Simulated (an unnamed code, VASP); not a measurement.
Two plane-wave programs on C

```
C
1.0
     2.46698    0.00000    0.00000
    -1.23349    2.13646    0.00000
     0.00000    0.00000   12.07785
C
4
Direct
  0.00000 0.00000 0.25000
  0.00000 0.00000 0.75000
  0.33333 0.66667 0.25000
  0.66667 0.33333 0.75000
```

Alike in both runs: task relaxation of cell and atoms; functional PBE; k mesh 12 × 12 × 2; occupations gaussian, width 0.1 eV; no spin polarisation.

```csv
,VASP,unnamed code
version,VASP 6.6.1,unnamed code
potentials or method,"VASP PAW PBE potentials, release 64 (C)","scalar-relativistic, plane waves, PAW"
plane-wave cutoff (eV),600,420
valence electrons in the cell,16,16
```

|  | VASP | unnamed code | unnamed code less VASP |
| --- | --- | --- | --- |
| gap on the k mesh at the Fermi level, each at its own relaxed structure (eV) | none | none | - |
| relaxed volume (Å³/atom) | 15.91 | 15.91 | 0.000 |
| relaxed length of the cell vector where the two differ most in proportion (Å) | 2.467 | 2.467 | 0.0000 |

A gap of «none» marks a metal or a gap that the smearing closes.

Noted on VASP's run: the relaxation stopped at its first step, so nothing moved.

Time and hardware:

|  | VASP | unnamed code |
| --- | --- | --- |
| wall time | not given | 3.2 s |
| run on | 1 core | 1 thread |
| processor | AMD EPYC 7R13 | Intel Xeon at 2.7 GHz |
| launch command | `mpirun -np 1 vasp_std > vasp.out` | `dft run input.yaml --threads 1 --pin off --max-ram 2560MiB --backend cpu --events-out ev --progress --plain --runs-dir out` |

Each time is that of a single run on a host shared with other jobs, which can slow it. The unnamed code's time covers its whole relaxation, of 2 steps. The unnamed code was a development build.
